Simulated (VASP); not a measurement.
# Si3B2C2 (R-3m) in VASP: further runs

Runs on Si3B2C2. Level: PBE. Tasks: single point, relaxation of cell and atoms.

Program: VASP 6.6.1. These are calculated values, not measurements. Logs are shortened: lines on timing, memory, paths and dates and some standing lists are left out, and cuts for length are marked.

### Step 1. The cell of the first run

The structure is trigonal, space group R-3m (No. 166). The conventional cell has a = 3.003 Å, b = 3.003 Å, c = 26.702 Å, α = 90.00°, β = 90.00°, γ = 120.00°. Si (site symmetry 3m) has 1 C at 1.79 Å and 4 B at 2.02 to 2.14 Å within 2.4 Å. Within 2.7 Å of Si (site symmetry -3m) lie 6 C at 2.01 Å. B (site symmetry 3m) has 3 B at 1.90 Å and 4 Si at 2.02 to 2.14 Å within 2.5 Å. C (site symmetry 3m) has 4 Si at 1.79 to 2.01 Å within 2.4 Å.

### Step 2. Single point, PBE

File INCAR:

```
PREC = Accurate ; ENCUT = 600
EDIFF = 1E-6 ; ISMEAR = 0
SIGMA = 0.2 ; LREAL = F
LASPH = T ; NELM = 120
ALGO = Normal ; ISIF = 2
LWAVE = F ; LCHARG = F
GGA = PE ; NBANDS = 22
GGA_COMPAT = F
```

File KPOINTS:

```
regular mesh
0
Gamma
  6 6 6
```

File POSCAR:

```
Si3B2C2
1.0
    1.5012836336      0.8667665083      8.9006027541
   -1.5012836336      0.8667665083      8.9006027541
    0.0000000000     -1.7335330217      8.9006027536
Si B C
3 2 2
Direct
    0.7719191615      0.7719191615      0.7719191615
    0.2280808385      0.2280808385      0.2280808385
    0.0000000000      0.0000000000      0.0000000000
    0.1522632078      0.1522632078      0.1522632078
    0.8477367922      0.8477367922      0.8477367922
    0.7048936231      0.7048936231      0.7048936231
    0.2951063769      0.2951063769      0.2951063769
```

Potentials or basis: VASP PAW PBE potentials, release 64 (Si, B, C).

Command:

```console
$ cat potpaw_PBE.64/Si/POTCAR potpaw_PBE.64/B/POTCAR potpaw_PBE.64/C/POTCAR > POTCAR
$ mpirun -np 1 vasp_std > vasp.out
```

OUTCAR:

```text
PREC = Accurate
   ENCUT = 600
   EDIFF = 1E-6
   ISMEAR = 0
   LREAL = F
   LASPH = T
   NELM = 120
   ISIF = 2
   GGA = PE

 ion  position               nearest neighbor table
   1  0.772  0.772  0.772-   6 1.79   5 2.02   4 2.14   4 2.14   4 2.14
   2  0.228  0.228  0.228-   7 1.79   4 2.02   5 2.14   5 2.14   5 2.14
   3  0.000  0.000  0.000-   6 2.01   6 2.01   7 2.01   7 2.01   6 2.01   7 2.01
   4  0.152  0.152  0.152-   5 1.90   5 1.90   5 1.90   2 2.02   1 2.14   1 2.14   1 2.14
   5  0.848  0.848  0.848-   4 1.90   4 1.90   4 1.90   1 2.02   2 2.14   2 2.14   2 2.14
   6  0.705  0.705  0.705-   1 1.79   3 2.01   3 2.01   3 2.01
   7  0.295  0.295  0.295-   2 1.79   3 2.01   3 2.01   3 2.01

  LATTYP: Found a trigonal (rhomboedric) cell.
 ALAT       =     9.0678479318
 COS(alpha) =     0.9451789892

  Lattice vectors:

 A1 = (   1.5012836336,   0.8667665083,   8.9006027541)
 A2 = (  -1.5012836336,   0.8667665083,   8.9006027541)
 A3 = (   0.0000000000,  -1.7335330217,   8.9006027536)

Analysis of symmetry for initial positions (statically):
=====================================================================
 Subroutine PRICEL returns:
 Original cell was already a primitive cell.

 Routine SETGRP: Setting up the symmetry group for a
 trigonal (rhombohedral) supercell.

 Subroutine GETGRP returns: Found 12 space group operations
 (whereof 12 operations were pure point group operations)
 out of a pool of 12 trial point group operations.

The static configuration has the point symmetry D_3d.

Analysis of symmetry for dynamics (positions and initial velocities):
=====================================================================
 Subroutine PRICEL returns:
 Original cell was already a primitive cell.

 Routine SETGRP: Setting up the symmetry group for a
 trigonal (rhombohedral) supercell.

 Subroutine GETGRP returns: Found 12 space group operations
 (whereof 12 operations were pure point group operations)
 out of a pool of 12 trial point group operations.

The dynamic configuration has the point symmetry D_3d.

 Subroutine INISYM returns: Found 12 space group operations
 (whereof 12 operations are pure point group operations),
 and found     1 'primitive' translations

----------------------------------------------------------------------------------------

                                     Primitive cell

  volume of cell :      69.4921

  direct lattice vectors                    reciprocal lattice vectors
     1.501283634  0.866766508  8.900602754     0.333048325  0.192285540  0.037450647
    -1.501283634  0.866766508  8.900602754    -0.333048325  0.192285540  0.037450647
     0.000000000 -1.733533022  8.900602754     0.000000000 -0.384571081  0.037450647

  length of vectors
     9.067847932  9.067847932  9.067847932     0.386390304  0.386390304  0.386390304

  position of ions in fractional coordinates (direct lattice)
     0.771919162  0.771919162  0.771919162
     0.228080838  0.228080838  0.228080838
     0.000000000  0.000000000  0.000000000
     0.152263208  0.152263208  0.152263208
     0.847736792  0.847736792  0.847736792
     0.704893623  0.704893623  0.704893623
     0.295106377  0.295106377  0.295106377

  ion indices of the primitive-cell ions
   primitive index   ion index
                 1           1
                 2           2
                 3           3
                 4           4
                 5           5
                 6           6
                 7           7

----------------------------------------------------------------------------------------

 KPOINTS: regular mesh

Automatic generation of k-mesh.
 Grid dimensions read from file:
 generate k-points for:    6    6    6

 Generating k-lattice:

  Cartesian coordinates                     Fractional coordinates (reciprocal lattice)
     0.055508054  0.032047590  0.006241775     0.166666667  0.000000000  0.000000000
    -0.055508054  0.032047590  0.006241775     0.000000000  0.166666667  0.000000000
     0.000000000 -0.064095180  0.006241775     0.000000000  0.000000000  0.166666667

  Length of vectors
     0.064398384  0.064398384  0.064398384

  Shift w.r.t. Gamma in fractional coordinates (k-lattice)
     0.000000000  0.000000000  0.000000000

 Subroutine IBZKPT returns following result:
 ===========================================

 Found     32 irreducible k-points:

 Following reciprocal coordinates:
            Coordinates               Weight
  0.000000  0.000000  0.000000      1.000000
  0.166667  0.000000  0.000000      6.000000
  0.333333 -0.000000 -0.000000      6.000000
  0.500000  0.000000  0.000000      3.000000
  0.166667  0.166667  0.000000      6.000000
  0.333333  0.166667  0.000000     12.000000
[... 16 lines left out ...]
  0.500000  0.500000  0.166667      6.000000
 -0.333333  0.500000  0.166667     12.000000
 [... further k-points ...]
   k-points           NKPTS =     32   k-points in BZ     NKDIM =     32   number of bands    NBANDS=     22
   number of dos      NEDOS =    301   number of ions     NIONS =      7
   total plane-waves  NPLWV = 373248
   dimension x,y,z NGX =    72 NGY =   72 NGZ =   72
   dimension x,y,z NGXF=   144 NGYF=  144 NGZF=  144
   ions per type =               3   2   2
   NGX,Y,Z   is equivalent  to a cutoff of  13.20, 13.20, 13.20 a.u.
   NGXF,Y,Z  is equivalent  to a cutoff of  26.40, 26.40, 26.40 a.u.
 SYSTEM =  unknown system
   PREC   = accura    normal or accurate (medium, high low for compatibility)
   ISTART =      0    job   : 0-new  1-cont  2-samecut
   ICHARG =      2    charge: 1-file 2-atom 10-const
   ISPIN  =      1    spin polarized calculation?
   LNONCOLLINEAR =      F non collinear calculations
   LSORBIT =      F    spin-orbit coupling
   LASPH  =      T    aspherical Exc in radial PAW
   ENCUT  =  600.0 eV  44.10 Ry    6.64 a.u.  18.11 18.11 18.11*2*pi/ulx,y,z
   NELM   =    120;   NELMIN=  2; NELMDL= -5     # of ELM steps
   EDIFF  = 0.1E-05   stopping-criterion for ELM
   LREAL  =      F    real-space projection
   EDIFFG = 0.1E-04   stopping-criterion for IOM
   NSW    =      0    number of steps for IOM
   IBRION =     -1    ionic relax: 0-MD 1-quasi-New 2-CG
   NFREE  =      0    steps in history (QN), initial steepest desc. (CG)
   ISIF   =      2    stress and relaxation
   ISYM   =      2    0-nonsym 1-usesym 2-fastsym
   POTIM  = 0.5000    time-step for ionic-motion
   TEBEG  =    0.0;   TEEND  =   0.0 temperature during run
   PSTRESS=    0.0 pullay stress
   NELECT =      26.0000    total number of electrons
   NUPDOWN=      -1.0000    fix difference up-down
   EMIN   =  10.00;   EMAX   =-10.00  energy-range for DOS
   EFERMI =   0.00;   METHOD = LEGACY
   ISMEAR =     0;   SIGMA  =   0.20  broadening in eV -4-tet -1-fermi 0-gaus
   EFERMI_NEDOS =   21; number of points for ismear=-14 and -15
   IALGO  =     38    algorithm
   IMIX   =      4    mixing-type and parameters
     AMIX     =   0.40;   BMIX     =  1.00
     AMIX_MAG =   1.60;   BMIX_MAG =  1.00
  volume/ion in A,a.u.               =       9.93        66.99
  Fermi-wavevector in a.u.,A,eV,Ry     =   1.179653  2.229220 18.933596  1.391580
  Thomas-Fermi vector in A             =   2.315959
   LORBIT       =      0    0 simple, 1 ext, 2 COOP (PROOUT), +10 PAW based schemes
   GGA     = PE    functional components
   LHFCALC =     F    Hartree Fock is set to
   AEXX    =    0.0000 exact exchange contribution
   IVDW    =     0    specifies the selected vdW correction
   LEPSILON=     F    determine dielectric tensor
   LRPA    =     F    only Hartree local field effects (RPA)
 non-spin polarized calculation
 Gauss-broadening in eV      SIGMA  =   0.20
  energy-cutoff  :      600.00
  volume of cell :       69.49
 maximum number of plane-waves:      2344
   NGX = 37   NGY = 37   NGZ = 37

 number of electron      25.9999999 magnetization

 Free energy of the ion-electron system (eV)
  ---------------------------------------------------
  ext. energy  EPLUGINS =         0.00000000
  ---------------------------------------------------
  free energy    TOTEN  =       -43.79500108 eV

  energy without entropy =      -43.74943340  energy(sigma->0) =      -43.77221724

 E-fermi :   8.9404     XC(G=0): -11.5161

 val. band max:        8.8980678021   @ k =  -0.3333  -0.3333   0.1667
 cond. band min:       8.9554607158   @ k =  -0.3333   0.3333   0.3333
 fundamental gap:      0.0573929136
 Fermi energy:         8.9403988524

 k-point     1 :       0.0000    0.0000    0.0000
  band No.  band energies     occupation
      1      -7.3044      2.00000
      2      -6.2300      2.00000
      3      -4.8019      2.00000
      4      -1.3605      2.00000
      5       0.0094      2.00000
      6       6.3065      2.00000
[... 14 lines left out ...]
     21      15.8755      0.00000
     22      16.3229      0.00000

 k-point     2 :       0.1667    0.0000    0.0000
  band No.  band energies     occupation
      1      -6.7896      2.00000
      2      -5.7436      2.00000
      3      -4.2886      2.00000
      4      -1.0192      2.00000
      5       0.5297      2.00000
      6       4.8842      2.00000
[... 14 lines left out ...]
     21      16.5683      0.00000
     22      16.6836      0.00000

 k-point     3 :       0.3333   -0.0000   -0.0000
  band No.  band energies     occupation
      1      -5.2913      2.00000
      2      -4.3350      2.00000
      3      -2.9254      2.00000
      4      -0.2084      2.00000
      5       1.1944      2.00000
      6       1.6085      2.00000
[... 14 lines left out ...]
     21      16.2149      0.00000
     22      16.2563      0.00000
[... 476 lines left out ...]
 k-point    23 :       0.5000    0.5000    0.1667
  band No.  band energies     occupation
      1      -5.1381      2.00000
      2      -4.7043      2.00000
      3      -2.2449      2.00000
      4      -1.1076      2.00000
      5       1.2220      2.00000
      6       2.3605      2.00000
[... 14 lines left out ...]
     21      15.5716      0.00000
     22      16.9279      0.00000

 k-point    24 :      -0.3333    0.5000    0.1667
  band No.  band energies     occupation
      1      -3.7494      2.00000
      2      -3.4428      2.00000
      3      -1.6581      2.00000
      4      -0.7470      2.00000
      5       0.7312      2.00000
      6       1.5568      2.00000
[... 14 lines left out ...]
     21      16.4097      0.00000
     22      17.8701      0.00000

 [... further k-points ...]

------------------------ aborting loop because EDIFF is reached ----------------------------------------

  FORCE on cell =-STRESS in cart. coord.  units (eV):
  Direction    XX          YY          ZZ          XY          YZ          ZX
  --------------------------------------------------------------------------------------
  -------------------------------------------------------------------------------------
  Total       -0.1268990     -0.1268990     -0.1010145      0.0000000     -0.0000000      0.0000000
  in kB       -2.9257222     -2.9257222     -2.3289419      0.0000000     -0.0000000      0.0000000
  external PRESSURE =      -2.7267954 kB  Pullay stress =       0.0000000 kB

 VOLUME and BASIS-vectors are now :
 -----------------------------------------------------------------------------
  energy-cutoff  :      600.00
  volume of cell :       69.49
      direct lattice vectors                 reciprocal lattice vectors
     1.501283634  0.866766508  8.900602754     0.333048325  0.192285540  0.037450647
    -1.501283634  0.866766508  8.900602754    -0.333048325  0.192285540  0.037450647
     0.000000000 -1.733533022  8.900602754     0.000000000 -0.384571081  0.037450647

 POSITION                                       TOTAL-FORCE (eV/Angst)
 -----------------------------------------------------------------------------------
      0.00000     -0.00000     20.61164         0.000000     -0.000000      0.034595
      0.00000     -0.00000      6.09017         0.000000      0.000000     -0.034595
      0.00000      0.00000      0.00000         0.000000      0.000000     -0.000000
      0.00000     -0.00000      4.06570         0.000000      0.000000     -0.006262
      0.00000     -0.00000     22.63611         0.000000     -0.000000      0.006262
      0.00000     -0.00000     18.82193         0.000000      0.000000     -0.011182
      0.00000     -0.00000      7.87987         0.000000     -0.000000      0.011182
 -----------------------------------------------------------------------------------
    total drift:                               -0.000000     -0.000000     -0.000000

  FREE ENERGIE OF THE ION-ELECTRON SYSTEM (eV)
  ---------------------------------------------------
  free  energy   TOTEN  =       -43.7950010791 eV

  energy  without entropy=      -43.7494334006  energy(sigma->0) =      -43.77221724
```

It took 11 min on 1 thread of Intel Xeon 8481C, shared host; peak memory 0.71 GiB.

Results:

- Free energy: -43.7950 eV
- Pressure: -0.3 GPa
- Largest force: 0.035 eV/Å
- Band gap on the k mesh: zero (bands 13 and 14 overlap by 1.80 eV)

Forces on the atoms (eV/Å):
```
Si   0.000  0.000  0.035
Si   0.000  0.000 -0.035
Si   0.000  0.000  0.000
B    0.000  0.000 -0.006
B    0.000  0.000  0.006
C    0.000  0.000 -0.011
C    0.000  0.000  0.011
```

Caveat: the k points lie up to 0.40 Å⁻¹ apart, too coarse for converged energies and pressures of a metal.

### Step 3. Relaxation of cell and atoms, PBE

This run uses another cell than the first one, of 10.65 Å³/atom.

File INCAR:

```
SYSTEM = Si3B2C2
PREC     = Accurate       ! precision mode
ENCUT    = 600            ! plane-wave cutoff, eV
EDIFF    = 1E-7           ! SCF threshold, eV
ISMEAR   = 0              ! smearing method
SIGMA    = 0.2            ! smearing width, eV
LREAL    = .False.        ! projectors in reciprocal space
LASPH    = .True.         ! aspherical terms in the spheres
NELM     = 120            ! most SCF steps
ALGO     = Normal         ! electronic algorithm
ISIF     = 3              ! what is computed and relaxed
LWAVE    = .False.        ! write WAVECAR
LCHARG   = .False.        ! write CHGCAR
GGA      = PE             ! functional
IBRION   = 2              ! ionic algorithm
NSW      = 36             ! ionic steps
EDIFFG   = -0.08          ! ionic threshold
GGA_COMPAT= .False.      
NELMIN   = 4
```

File KPOINTS:

```
regular mesh
0
Gamma
  4 4 4
  0 0 0
```

File POSCAR:

```
Si3B2C2
1.0
    2.3245558200      1.3420829300      3.9830929700
   -2.3245558200      1.3420829300      3.9830929700
    0.0000000000     -2.6841658600      3.9830929700
Si B C
3 2 2
Direct
    0.5000000000      0.0000000000      0.0000000000
    0.0000000000      0.5000000000      0.0000000000
    0.0000000000      0.0000000000      0.5000000000
    0.0000000000      0.0000000000      0.0000000000
    0.5000000000      0.5000000000      0.5000000000
    0.2790000100      0.2790000100      0.2790000100
    0.7209999900      0.7209999900      0.7209999900
```

Potentials or basis: VASP PAW PBE potentials, release 64 (Si, B, C).

Command:

```console
$ cat potpaw_PBE.64/Si/POTCAR potpaw_PBE.64/B/POTCAR potpaw_PBE.64/C/POTCAR > POTCAR
$ mpirun -np 1 vasp_std > vasp.out
```

It took 5.2 min on 1 thread of Intel Xeon 8481C, shared host; peak memory 0.25 GiB.

Results (log left out):

| Property | Result |
| --- | --- |
| Free energy | -43.0333 eV |
| Relaxed volume | 9.88 Å³/atom |
| Relaxed cell | a = 4.170 Å, b = 4.170 Å, c = 4.170 Å, α = 79.29°, β = 79.29°, γ = 79.29° |
| Space group after relaxing (to 0.1 Å) | R-3m (No. 166) |
| Energy gained by relaxing | 930.1 meV/atom |
| Ionic steps | 16 |
| Pressure after relaxing | 0.0 GPa |
| Largest force after relaxing | 0.012 eV/Å |
| Band gap on the k mesh | zero (bands 13 and 14 overlap by 2.75 eV) |

Forces in eV/Å, atoms in the order of the input:
```
Si   0.000  0.000  0.000
Si   0.000  0.000  0.000
Si   0.000  0.000  0.000
B    0.000  0.000  0.000
B    0.000  0.000  0.000
C    0.000  0.000  0.012
C    0.000  0.000 -0.012
```

Step by step:
| step | energy change (eV) | largest force (eV/Å) | pressure (GPa) | volume (Å³) |
| --- | --- | --- | --- | --- |
| 1 | 0.0000 | 0.4312 | 4.59 | 74.56 |
| 2 | -1.5359 | 1.3166 | -2.62 | 77.26 |
| 3 | -2.0008 | 2.2831 | -4.51 | 78.35 |
| 4 | -3.0818 | 4.3254 | -6.30 | 78.58 |
| 5 | -4.0990 | 2.9303 | -2.60 | 76.04 |
| 6 | -4.0783 | 1.5777 | 0.81 | 75.30 |
| 7 | -4.1071 | 2.4910 | -1.44 | 75.75 |
| 8 | -5.3263 | 2.2382 | -1.77 | 74.66 |
| 9 | -6.1953 | 2.0921 | -2.29 | 73.15 |
| 10 | -6.2549 | 1.9727 | -5.96 | 71.60 |
| 11 | -6.3357 | 2.0007 | -4.62 | 72.31 |
| 12 | -6.4841 | 0.4731 | -3.24 | 70.85 |
| 13 | -6.5016 | 0.2342 | -2.18 | 70.15 |
| 14 | -6.5092 | 0.0908 | -0.20 | 69.34 |
| 15 | -6.5095 | 0.0599 | 0.23 | 69.17 |
| 16 | -6.5105 | 0.0116 | 0.01 | 69.15 |

Final structure:
```cif
data_structure
_symmetry_space_group_name_H-M 'P 1'
_symmetry_Int_Tables_number 1
_cell_length_a 4.1701
_cell_length_b 4.1701
_cell_length_c 4.1701
_cell_angle_alpha 79.290
_cell_angle_beta 79.290
_cell_angle_gamma 79.290
_cell_volume 69.15
loop_
_atom_site_label
_atom_site_type_symbol
_atom_site_fract_x
_atom_site_fract_y
_atom_site_fract_z
_atom_site_occupancy
Si1 Si 0.50000 0.00000 0.00000 1
Si2 Si 0.00000 0.50000 0.00000 1
Si3 Si 0.00000 0.00000 0.50000 1
B1 B 0.00000 0.00000 0.00000 1
B2 B 0.50000 0.50000 0.50000 1
C1 C 0.32164 0.32164 0.32164 1
C2 C 0.67836 0.67836 0.67836 1
```

Levels at points of the mesh, in eV from the Fermi level:
| k point | band 10 | band 11 | band 12 | band 13 | band 14 | band 15 | band 16 | band 17 |
| --- | --- | --- | --- | --- | --- | --- | --- | --- |
| (0.00, 0.00, 0.00) | -2.65 | -2.09 | -2.09 | -0.47 | -0.47 | 0.69 | 0.69 | 1.92 |
| (0.50, 0.00, 0.00) | -3.38 | -3.36 | -3.09 | -0.28 | 2.30 | 2.53 | 3.08 | 3.29 |
| (0.50, 0.50, 0.00) | -2.73 | -1.98 | -1.51 | 0.27 | 1.18 | 1.47 | 2.57 | 2.85 |
| (0.50, 0.50, 0.50) | -1.53 | 1.11 | 1.11 | 1.73 | 1.73 | 3.99 | 5.31 | 5.33 |

Caveat: the k points lie up to 0.39 Å⁻¹ apart in the final cell, too coarse for converged energies and pressures of a metal.

The gap in the log of VASP goes by the Fermi energy; the results here count the filled bands.